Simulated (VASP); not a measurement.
Input of a VASP 6.6.1 run:

Contents of POSCAR:

```
KCl
1.0
    0.0000000000      3.1448483221      3.1448483221
    3.1448483221      0.0000000000      3.1448483221
    3.1448483221      3.1448483221      0.0000000000
K Cl
1 1
Direct
    0.0000000000      0.0000000000      0.0000000000
    0.5000000000      0.5000000000      0.5000000000
```

The input INCAR.step1:

```
SYSTEM = KCl
PREC = Accurate
ENCUT = 500
EDIFF = 1E-8
ISMEAR = 0
SIGMA = 0.01
LREAL = .FALSE.
LASPH = .TRUE.
NELM = 80
ALGO = Normal
LWAVE = .TRUE.
LCHARG = .FALSE.
GGA = PE
```

Contents of INCAR.step2:

```
SYSTEM = KCl
PREC = Accurate
ENCUT = 500
EDIFF = 1E-8
ISMEAR = 0
SIGMA = 0.01
LREAL = .FALSE.
LASPH = .TRUE.
NELM = 1
ALGO = Exact
LWAVE = .TRUE.
LCHARG = .FALSE.
GGA = PE
NBANDS = 90
LOPTICS = .TRUE.
ISTART = 1
```

Contents of INCAR.step3:

```
SYSTEM = KCl
PREC = Accurate
ENCUT = 500
EDIFF = 1E-8
ISMEAR = 0
SIGMA = 0.01
LREAL = .FALSE.
LASPH = .TRUE.
ALGO = EVGW0
LWAVE = .FALSE.
LCHARG = .FALSE.
GGA = PE
NELMGW = 1
NBANDS = 90
ENCUTGW = 150.0
NOMEGA = 48
PRECFOCK = Fast
ISTART = 1
NBANDSGW = 16
```

The input KPOINTS:

```
Automatic mesh
0
G
  4 4 4
  0 0 0
```

Potentials or basis: VASP PAW PBE potentials, release 64 (K_sv_GW, Cl_GW).

Command:

```sh
$ cat potpaw_PBE.64/K_sv_GW/POTCAR potpaw_PBE.64/Cl_GW/POTCAR > POTCAR
$ cp INCAR.step1 INCAR
$ mpirun -np 1 vasp_std > vasp.out
$ cp INCAR.step2 INCAR
$ mpirun -np 1 vasp_std > vasp.out
$ cp INCAR.step3 INCAR
$ mpirun -np 1 vasp_std > vasp.out
```

**Question.** Estimate the quasiparticle gap.

**Answer.** 7.82 eV.

**Question.** What does it give for the least direct quasiparticle gap?

**Answer.** 7.82 eV.

**Question.** Estimate the band gap on the k mesh, mean-field level.

**Answer.** 5.19 eV, direct.

Caveat: the k points lie up to 0.43 Å⁻¹ apart; bands, screening cutoff and mesh are small and nothing is extrapolated, so the quasiparticle values aren't converged.

Cost: the VASP run behind this (2 atoms in its input) took 6.3 min of wall time on one MPI rank of Intel Xeon 8259CL. The host was shared with other jobs.
